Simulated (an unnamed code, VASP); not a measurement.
InReS4 in VASP and in the unnamed code

INCAR

```
SYSTEM = InReS4
ALGO = Normal
EDIFF = 1E-7
EDIFFG = -0.04
ENCUT = 600
GGA = PE
IBRION = 2
ISIF = 3
ISMEAR = 0
ISPIN = 2
LASPH = .True.
LCHARG = .False.
LMAXMIX = 4
LORBIT = 11
LREAL = .False.
LWAVE = .False.
MAGMOM = 0 1 0 0 0 0
NELM = 150
NSW = 90
PREC = Accurate
SIGMA = 0.1
```

Contents of KPOINTS:

```
k-points
0
Gamma
  4 4 4
  0 0 0
```

Contents of POSCAR:

```
InReS4
1.0
    0.0000000000      4.1090978800      4.1090978800
    4.1090978800      0.0000000000      4.1090978800
    4.1090978800      4.1090978800      0.0000000000
In Re S
1 1 4
Direct
    0.2500000000      0.2500000000      0.2500000000
    0.5000000000      0.5000000000      0.5000000000
    0.8750412900      0.3748761400      0.8750412900
    0.8750412900      0.8750412900      0.8750412900
    0.8750412900      0.8750412900      0.3748761400
    0.3748761400      0.8750412900      0.8750412900
```

Input for the unnamed code:

```yaml
crystal:
  lattice:
    - [0.0, 4.10909788, 4.10909788]
    - [4.10909788, 0.0, 4.10909788]
    - [4.10909788, 4.10909788, 0.0]
  atoms:
    - { symbol: In, position: [0.25, 0.25, 0.25] }
    - { symbol: Re, position: [0.5, 0.5, 0.5], spin: 1.0 }
    - { symbol: S, position: [0.87504129, 0.37487614, 0.87504129] }
    - { symbol: S, position: [0.87504129, 0.87504129, 0.87504129] }
    - { symbol: S, position: [0.87504129, 0.87504129, 0.37487614] }
    - { symbol: S, position: [0.37487614, 0.87504129, 0.87504129] }
basis:
  ecutwfc: 420
kpoints:
  mp_grid: { grid: [4, 4, 4] }
hamiltonian:
  xc: pbe
scf:
  occupations: { method: gaussian, width: 0.1 }
  lower_state_search: "off"
output:
  forces: true
  stress: true
  eigenvalues: true
  populations: true
magnetization:
  spin_polarized: true
relax:
  adjacent_minimum: "off"
  f_tol: 0.04
  max_steps: 70
  cell: { stress_tol: 0.4 }
```

Change from the starting cell: species swapped into the TbHoFe4 type (F-43m, No. 216).

Alike in both runs: task relaxation of cell and atoms; functional PBE; k mesh 4 × 4 × 4; occupations gaussian, width 0.1 eV; collinear spin.

```csv
,VASP,unnamed code
version,VASP 6.6.1,unnamed code
potentials or method,"VASP PAW PBE potentials, release 64 (In_d, Re, S), cutoff 600 eV","scalar-relativistic, plane waves, PAW"
valence electrons in the cell,44,52
```

VASP gave:

| Quantity | Value |
| --- | --- |
| gap on the k mesh at the Fermi level, each at its own relaxed structure (eV) | none |
| net moment per atom (μB) | 0.02 |
| size of the moment on the site where the two differ most (μB) | 0.13 |
| relaxed volume (Å³/atom) | 17.34 |
| relaxed cell length with the largest relative difference (Å) | 5.279 |

What did the unnamed code give for the same quantities?

gap on the k mesh at the Fermi level, each at its own relaxed structure (eV): none; net moment per atom (μB): 0.51; size of the moment on the site where the two differ most (μB): 2.60; relaxed volume (Å³/atom): 18.12; relaxed cell length with the largest relative difference (Å): 5.357.

The net moments are unlike, so the other rows may belong to different states. Site moments also hang on the region over which each program counts them. A gap of «none» marks a metal or a gap that the smearing closes. VASP's potentials hold 44 valence electrons a cell and the unnamed code's 52, so a difference there can come from the potentials and not from the codes.

Spin-orbit coupling is off throughout. Noted on VASP's run: the volume moved by over 15 %.

Run times:

- unnamed code: 60 s of wall time on 1 thread of an Arm Neoverse V1, started by `dft run input.yaml --threads 1 --pin off --max-ram 2560MiB --backend cpu --events-out ev --progress --plain --runs-dir out`.

Each time is that of a single run on a host shared with other jobs, which can slow it. The unnamed code's time covers its whole relaxation, of 7 steps. The unnamed code was a development build.
